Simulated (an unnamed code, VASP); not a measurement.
# One calculation of K2SiSe6, two programs

POSCAR

```
K2SiSe6
1.0
    0.0000000000      4.7490160000      4.7490160000
    4.7490160000      0.0000000000      4.7490160000
    4.7490160000      4.7490160000      0.0000000000
K Si Se
2 1 6
Direct
    0.2500000000      0.2500000000      0.2500000000
    0.7500000000      0.7500000000      0.7500000000
    0.0000000000      0.0000000000      0.0000000000
    0.7940000000      0.2060000000      0.2060000000
    0.2060000000      0.7940000000      0.2060000000
    0.2060000000      0.7940000000      0.7940000000
    0.7940000000      0.2060000000      0.7940000000
    0.2060000000      0.2060000000      0.7940000000
    0.7940000000      0.7940000000      0.2060000000
```

Contents of INCAR.step1:

```
PREC     = Accurate       # precision mode
ENCUT    = 550            # plane-wave cutoff, eV
ISMEAR   = -1             # smearing method
SIGMA    = 0.1            # smearing width, eV
LREAL    = F              # projectors in reciprocal space
LASPH    = T              # aspherical terms in the spheres
NELM     = 120            # most SCF steps
NBANDS   = 39             # bands
GGA      = PE             # functional
ALGO     = Normal         # electronic algorithm
EDIFF    = 1E-5           # SCF threshold, eV
LWAVE    = T              # write WAVECAR
LCHARG   = F              # write CHGCAR
GGA_COMPAT= F
```

Contents of INCAR.step2:

```
PREC     = Accurate       # precision mode
ENCUT    = 550            # plane-wave cutoff, eV
EDIFF    = 1E-6           # SCF threshold, eV
ISMEAR   = -1             # smearing method
SIGMA    = 0.1            # smearing width, eV
LREAL    = F              # projectors in reciprocal space
LASPH    = T              # aspherical terms in the spheres
NELM     = 120            # most SCF steps
ALGO     = Normal         # electronic algorithm
ISIF     = 2              # what is computed and relaxed
LWAVE    = F              # write WAVECAR
LCHARG   = F              # write CHGCAR
METAGGA  = R2SCAN         # meta-GGA
LMIXTAU  = T            
NBANDS   = 39             # bands
ISTART   = 1            
GGA_COMPAT= F
```

KPOINTS

```
regular mesh
0
Gamma
  6 6 6
```

Input for the unnamed code:

```yaml
crystal:
  lattice:
    - [0.0, 4.749016, 4.749016]
    - [4.749016, 0.0, 4.749016]
    - [4.749016, 4.749016, 0.0]
  atoms:
    - { symbol: K, position: [0.25, 0.25, 0.25] }
    - { symbol: K, position: [0.75, 0.75, 0.75] }
    - { symbol: Si, position: [0.0, 0.0, 0.0] }
    - { symbol: Se, position: [0.794, 0.206, 0.206] }
    - { symbol: Se, position: [0.206, 0.794, 0.206] }
    - { symbol: Se, position: [0.206, 0.794, 0.794] }
    - { symbol: Se, position: [0.794, 0.206, 0.794] }
    - { symbol: Se, position: [0.206, 0.206, 0.794] }
    - { symbol: Se, position: [0.794, 0.794, 0.206] }
  symmetry: { tolerance: 0.0003 }
kpoints:
  mp_grid: { grid: [6, 6, 6], shift: [0, 0, 0] }
  band_path:
    path:
      - [0.0, 0.0, 0.0]
      - [0.5, 0.0, 0.5]
      - [0.625, 0.25, 0.625]
      - [0.375, 0.375, 0.75]
      - [0.0, 0.0, 0.0]
      - [0.5, 0.5, 0.5]
      - [0.5, 0.25, 0.75]
      - [0.5, 0.0, 0.5]
    npoints: 8
magnetization:
  spin_polarized: false
scf:
  occupations: { method: fermi_dirac }
  lower_state_search: "off"
  max_iter: 200
hamiltonian:
  pseudopotentials: { kind: paw }
  xc: r2scan
basis:
  ecutwfc: 500
  fft_grid_basis: typed
output:
  forces: true
  stress: true
  eigenvalues: true
  bader: true
  populations: true
  elf: true
  write_potential: true
  volumetric_format: npy
  dos:
    e_range: [-12, 8]
    de: 0.05
    projected: { site_lists: { K: [K], Se: [Se], Si: [Si] } }
checkpoint:
  read: saved_state
```

Alike in both runs: task single point; functional r2SCAN; k mesh 6 × 6 × 6; no spin polarisation.

|  | VASP | unnamed code |
| --- | --- | --- |
| version | VASP 6.6.1 | unnamed code |
| potentials or method | VASP PAW PBE potentials, release 64 (K_sv, Si, Se), cutoff 550 eV | PAW plane waves |
| occupations | fermi-dirac, width 0.1 eV | fermi-dirac |
| valence electrons in the cell | 58 | 118 |

The unnamed code gave:

```
rms of the force components (eV/Å) : 4.731
```

Q: Which values does VASP return?

A: rms of the force components (eV/Å): 4.767.

VASP's potentials were made for PBE, not for r2SCAN. Atom by atom the forces differ by 0.036 eV/Å (rms over components). VASP's potentials hold 58 valence electrons a cell and the unnamed code's 118, so a difference there can come from the potentials and not from the codes.
